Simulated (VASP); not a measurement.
# Hf3MoSeS (an interface model) in VASP: single point with LDA

Aim: the single point of Hf3MoSeS (an interface model) with LDA.

Everything below comes from runs of VASP 6.6.1. Logs are shortened: lines on timing, memory, paths and dates and some standing lists are left out, and cuts for length are marked.

## 1. The cell of the first run

The cell holds layers of an interface, 6 atoms: a = 3.181 Å, b = 3.181 Å, c = 24.828 Å, α = 90.00°, β = 90.00°, γ = 120.00°.

## 2. Single point, LDA

Input file INCAR:

```
  ALGO = Normal
  DIPOL = 0.5 0.5 0.510
  EDIFF = 1E-6
  ENCUT = 400
  GGA_COMPAT = F
  IDIPOL = 3
  ISIF = 2
  ISMEAR = 1
  LASPH = T
  LCHARG = F
  LDIPOL = T
  LREAL = F
  LWAVE = F
  NBANDS = 37
  NELM = 120
  NELMDL = -8
  PREC = Accurate
  SIGMA = 0.1
```

Input file KPOINTS:

```
k-points
0
Gamma
  8 8 1
```

Input file POSCAR:

```
Hf3MoSeS
1.0
    3.1813233268      0.0000000000      0.0000000000
   -1.5906616634      2.7551068186      0.0000000000
    0.0000000000      0.0000000000     24.8279581040
Hf S Mo Se
3 1 1 1
Direct
    0.6666666667      0.3333333333      0.2819402212
    0.3333333333      0.6666666667      0.3755189676
    0.6666666667      0.3333333333      0.4738480284
    0.6666666667      0.3333333333      0.5781261895
    0.0000000000      1.0000000000      0.6411583298
    0.6666666667      0.3333333333      0.7092261093
```

Potentials or basis: VASP PAW LDA potentials, release 64 (Hf_pv, S, Mo_sv, Se).

Started as:

```
$ cat potpaw_LDA.64/Hf_pv/POTCAR potpaw_LDA.64/S/POTCAR potpaw_LDA.64/Mo_sv/POTCAR potpaw_LDA.64/Se/POTCAR > POTCAR
$ mpirun -np 1 vasp_std > vasp.out
```

OUTCAR:

```text
EDIFF = 1E-6
   ENCUT = 400
   ISIF = 2
   ISMEAR = 1
   LASPH = T
   LREAL = F
   NELM = 120
   NELMDL = -8
   PREC = Accurate

 ion  position               nearest neighbor table
   1  0.667  0.333  0.282-   2 2.96   2 2.96   2 2.96
   2  0.333  0.667  0.376-   1 2.96   1 2.96   1 2.96   3 3.06   3 3.06   3 3.06
   3  0.667  0.333  0.474-   4 2.59   2 3.06   2 3.06   2 3.06
   4  0.667  0.333  0.578-   5 2.41   5 2.41   5 2.41   3 2.59
   5  0.000  0.000  0.641-   4 2.41   4 2.41   4 2.41   6 2.50   6 2.50   6 2.50
   6  0.667  0.333  0.709-   5 2.50   5 2.50   5 2.50

  LATTYP: Found a hexagonal cell.
 ALAT       =     3.1813233268
 C/A-ratio  =     7.8042863153

  Lattice vectors:

 A1 = (   3.1813233268,   0.0000000000,   0.0000000000)
 A2 = (  -1.5906616634,   2.7551068186,   0.0000000000)
 A3 = (   0.0000000000,   0.0000000000,  24.8279581040)

Analysis of symmetry for initial positions (statically):
=====================================================================
 Subroutine PRICEL returns:
 Original cell was already a primitive cell.

 Routine SETGRP: Setting up the symmetry group for a
 hexagonal supercell.

 Subroutine GETGRP returns: Found  6 space group operations
 (whereof  6 operations were pure point group operations)
 out of a pool of 24 trial point group operations.

The static configuration has the point symmetry C_3v.

Analysis of symmetry for dynamics (positions and initial velocities):
=====================================================================
 Subroutine PRICEL returns:
 Original cell was already a primitive cell.

 Routine SETGRP: Setting up the symmetry group for a
 hexagonal supercell.

 Subroutine GETGRP returns: Found  6 space group operations
 (whereof  6 operations were pure point group operations)
 out of a pool of 24 trial point group operations.

The dynamic configuration has the point symmetry C_3v.

 Subroutine INISYM returns: Found  6 space group operations
 (whereof  6 operations are pure point group operations),
 and found     1 'primitive' translations

----------------------------------------------------------------------------------------

                                     Primitive cell

  volume of cell :     217.6142

  direct lattice vectors                    reciprocal lattice vectors
     3.181323327  0.000000000  0.000000000     0.314334601  0.181481167  0.000000000
    -1.590661663  2.755106819  0.000000000     0.000000000  0.362962334  0.000000000
     0.000000000  0.000000000 24.827958104     0.000000000  0.000000000  0.040277174

  length of vectors
     3.181323327  3.181323327 24.827958104     0.362962334  0.362962334  0.040277174

  position of ions in fractional coordinates (direct lattice)
     0.666666667  0.333333333  0.281940221
     0.333333333  0.666666667  0.375518968
     0.666666667  0.333333333  0.473848028
     0.666666667  0.333333333  0.578126189
     0.000000000  0.000000000  0.641158330
     0.666666667  0.333333333  0.709226109

  ion indices of the primitive-cell ions
   primitive index   ion index
                 1           1
                 2           2
                 3           3
                 4           4
                 5           5
                 6           6

----------------------------------------------------------------------------------------

 KPOINTS: k-points

Automatic generation of k-mesh.
 Grid dimensions read from file:
 generate k-points for:    8    8    1

 Generating k-lattice:

  Cartesian coordinates                     Fractional coordinates (reciprocal lattice)
     0.039291825  0.022685146  0.000000000     0.125000000  0.000000000  0.000000000
     0.000000000  0.045370292  0.000000000     0.000000000  0.125000000  0.000000000
     0.000000000  0.000000000  0.040277174     0.000000000  0.000000000  1.000000000

  Length of vectors
     0.045370292  0.045370292  0.040277174

  Shift w.r.t. Gamma in fractional coordinates (k-lattice)
     0.000000000  0.000000000  0.000000000

 Subroutine IBZKPT returns following result:
 ===========================================

 Found     10 irreducible k-points:

 Following reciprocal coordinates:
            Coordinates               Weight
  0.000000  0.000000  0.000000      1.000000
  0.125000  0.000000  0.000000      6.000000
  0.250000  0.000000  0.000000      6.000000
  0.375000 -0.000000  0.000000      6.000000
  0.500000  0.000000  0.000000      3.000000
  0.125000  0.125000  0.000000      6.000000
  0.250000  0.125000  0.000000     12.000000
  0.375000  0.125000  0.000000     12.000000
  0.250000  0.250000  0.000000      6.000000
  0.375000  0.250000  0.000000      6.000000
   k-points           NKPTS =     10   k-points in BZ     NKDIM =     10   number of bands    NBANDS=     37
   number of dos      NEDOS =    301   number of ions     NIONS =      6
   total plane-waves  NPLWV =  93312
   dimension x,y,z NGX =    24 NGY =   24 NGZ =  162
   dimension x,y,z NGXF=    48 NGYF=   48 NGZF=  324
   ions per type =               3   1   1   1
   NGX,Y,Z   is equivalent  to a cutoff of  12.54, 12.54, 10.85 a.u.
   NGXF,Y,Z  is equivalent  to a cutoff of  25.08, 25.08, 21.69 a.u.
 SYSTEM =  unknown system
   PREC   = accura    normal or accurate (medium, high low for compatibility)
   ISTART =      0    job   : 0-new  1-cont  2-samecut
   ICHARG =      2    charge: 1-file 2-atom 10-const
   ISPIN  =      1    spin polarized calculation?
   LNONCOLLINEAR =      F non collinear calculations
   LSORBIT =      F    spin-orbit coupling
   LASPH  =      T    aspherical Exc in radial PAW
   ENCUT  =  400.0 eV  29.40 Ry    5.42 a.u.   5.19  5.19 40.49*2*pi/ulx,y,z
   NELM   =    120;   NELMIN=  2; NELMDL= -8     # of ELM steps
   EDIFF  = 0.1E-05   stopping-criterion for ELM
   LREAL  =      F    real-space projection
   EDIFFG = 0.1E-04   stopping-criterion for IOM
   NSW    =      0    number of steps for IOM
   IBRION =     -1    ionic relax: 0-MD 1-quasi-New 2-CG
   NFREE  =      0    steps in history (QN), initial steepest desc. (CG)
   ISIF   =      2    stress and relaxation
   ISYM   =      2    0-nonsym 1-usesym 2-fastsym
   POTIM  = 0.5000    time-step for ionic-motion
   TEBEG  =    0.0;   TEEND  =   0.0 temperature during run
   PSTRESS=    0.0 pullay stress
   NELECT =      56.0000    total number of electrons
   NUPDOWN=      -1.0000    fix difference up-down
   EMIN   =  10.00;   EMAX   =-10.00  energy-range for DOS
   EFERMI =   0.00;   METHOD = LEGACY
   ISMEAR =     1;   SIGMA  =   0.10  broadening in eV -4-tet -1-fermi 0-gaus
   EFERMI_NEDOS =   21; number of points for ismear=-14 and -15
   IALGO  =     38    algorithm
   IMIX   =      4    mixing-type and parameters
     AMIX     =   0.40;   BMIX     =  1.00
     AMIX_MAG =   1.60;   BMIX_MAG =  1.00
  volume/ion in A,a.u.               =      36.27       244.76
  Fermi-wavevector in a.u.,A,eV,Ry     =   1.041298  1.967768 14.752822  1.084302
  Thomas-Fermi vector in A             =   2.175913
   LORBIT       =      0    0 simple, 1 ext, 2 COOP (PROOUT), +10 PAW based schemes
   GGA     = CA    functional components
   LHFCALC =     F    Hartree Fock is set to
   AEXX    =    0.0000 exact exchange contribution
   IVDW    =     0    specifies the selected vdW correction
   LEPSILON=     F    determine dielectric tensor
   LRPA    =     F    only Hartree local field effects (RPA)
 non-spin polarized calculation
 Methfessel and Paxton  Order N= 1 SIGMA  =   0.10
  energy-cutoff  :      400.00
  volume of cell :      217.61
 maximum number of plane-waves:      3981
 NGX is ok and might be reduce to    24
   NGX = 11   NGY = 11   NGZ = 81

 dipolmoment           0.000000      0.000000      0.038405 electrons x Angstroem

 number of electron      55.9999996 magnetization

 dipolmoment           0.000000      0.000000     -0.014186 electrons x Angstroem

 Free energy of the ion-electron system (eV)
  ---------------------------------------------------
  ext. energy  EPLUGINS =         0.00000000
  ---------------------------------------------------
  free energy    TOTEN  =       -54.21541416 eV

  energy without entropy =      -54.21290590  energy(sigma->0) =      -54.21457807

 E-fermi :   1.5743     XC(G=0):  -6.8762

 val. band max:        1.5695928977   @ k =   0.0000   0.0000   0.0000
 cond. band min:       1.5822899287   @ k =   0.2500   0.0000   0.0000
 fundamental gap:      0.0126970310
 Fermi energy:         1.5742571835

 k-point     1 :       0.0000    0.0000    0.0000
  band No.  band energies     occupation
      1     -60.0153      2.00000
      2     -34.4058      2.00000
      3     -34.1539      2.00000
      4     -34.1539      2.00000
      5     -29.1897      2.00000
      6     -28.9461      2.00000
[... 29 lines left out ...]
     36       3.3956     -0.00000
     37       3.6767      0.00000

 k-point     2 :       0.1250    0.0000    0.0000
  band No.  band energies     occupation
      1     -60.0095      2.00000
      2     -34.3939      2.00000
      3     -34.2116      2.00000
      4     -34.1670      2.00000
      5     -29.1592      2.00000
      6     -28.9450      2.00000
[... 29 lines left out ...]
     36       3.6058      0.00000
     37       3.6819      0.00000

 k-point     3 :       0.2500    0.0000    0.0000
  band No.  band energies     occupation
      1     -59.9955      2.00000
      2     -34.3653      2.00000
      3     -34.3491      2.00000
      4     -34.1986      2.00000
      5     -29.0925      2.00000
      6     -28.9582      2.00000
[... 29 lines left out ...]
     36       3.8495      0.00000
     37       4.2139      0.00000
[... 201 lines left out ...]
 k-point     9 :       0.2500    0.2500    0.0000
  band No.  band energies     occupation
      1     -59.9757      2.00000
      2     -34.4676      2.00000
      3     -34.3246      2.00000
      4     -34.3161      2.00000
      5     -29.0858      2.00000
      6     -29.0098      2.00000
[... 29 lines left out ...]
     36       3.8563      0.00000
     37       4.6759      0.00000

 k-point    10 :       0.3750    0.2500    0.0000
  band No.  band energies     occupation
      1     -59.9716      2.00000
      2     -34.4720      2.00000
      3     -34.3604      2.00000
      4     -34.3162      2.00000
      5     -29.0834      2.00000
      6     -29.0153      2.00000
[... 29 lines left out ...]
     36       4.3154      0.00000
     37       4.8576      0.00000

------------------------ aborting loop because EDIFF is reached ----------------------------------------

 vacuum level on the upper side and lower side of the slab       (xc-potential included)        -0.151         0.135

  FORCE on cell =-STRESS in cart. coord.  units (eV):
  Direction    XX          YY          ZZ          XY          YZ          ZX
  --------------------------------------------------------------------------------------
  -------------------------------------------------------------------------------------
  Total       -3.7166075     -3.7166075      0.0372647      0.0000000      0.0000000      0.0000000
  in kB      -27.3633977    -27.3633977      0.2743600      0.0000000      0.0000000      0.0000000
  external PRESSURE =     -18.1508118 kB  Pullay stress =       0.0000000 kB

 VOLUME and BASIS-vectors are now :
 -----------------------------------------------------------------------------
  energy-cutoff  :      400.00
  volume of cell :      217.61
      direct lattice vectors                 reciprocal lattice vectors
     3.181323327  0.000000000  0.000000000     0.314334601  0.181481167  0.000000000
    -1.590661663  2.755106819  0.000000000     0.000000000  0.362962334  0.000000000
     0.000000000  0.000000000 24.827958104     0.000000000  0.000000000  0.040277174

 POSITION                                       TOTAL-FORCE (eV/Angst)
 -----------------------------------------------------------------------------------
      1.59066      0.91837      7.00000        -0.000000      0.000000      0.015523
     -0.00000      1.83674      9.32337        -0.000000     -0.000000     -0.017358
      1.59066      0.91837     11.76468         0.000000     -0.000000     -0.016074
      1.59066      0.91837     14.35369         0.000000      0.000000      0.003758
      0.00000      0.00000     15.91865        -0.000000      0.000000     -0.068203
      1.59066      0.91837     17.60864         0.000000      0.000000      0.082355
 -----------------------------------------------------------------------------------
    total drift:                                0.000000      0.000000      0.001085

  FREE ENERGIE OF THE ION-ELECTRON SYSTEM (eV)
  ---------------------------------------------------
  free  energy   TOTEN  =       -54.2154141557 eV

  energy  without entropy=      -54.2129059041  energy(sigma->0) =      -54.21457807

 vacuum level on the upper side and lower side of the slab         5.896         6.187
```

Wall time 6.8 min (1 thread of Intel Xeon (Emerald Rapids), shared host); peak memory 0.27 GiB.

Results:

```
Free energy            : -54.2154 eV
Largest force          : 0.082 eV/Å
Band gap on the k mesh : zero (bands 28 and 29 overlap by 1.27 eV)
```

Forces in eV/Å, atoms in the order of the input:
```
Hf   0.000  0.000  0.016
Hf   0.000  0.000 -0.017
Hf   0.000  0.000 -0.016
S    0.000  0.000  0.004
Mo   0.000  0.000 -0.068
Se   0.000  0.000  0.082
```

Caveat: spin-orbit coupling is left out, which moves the levels of the heavy elements.
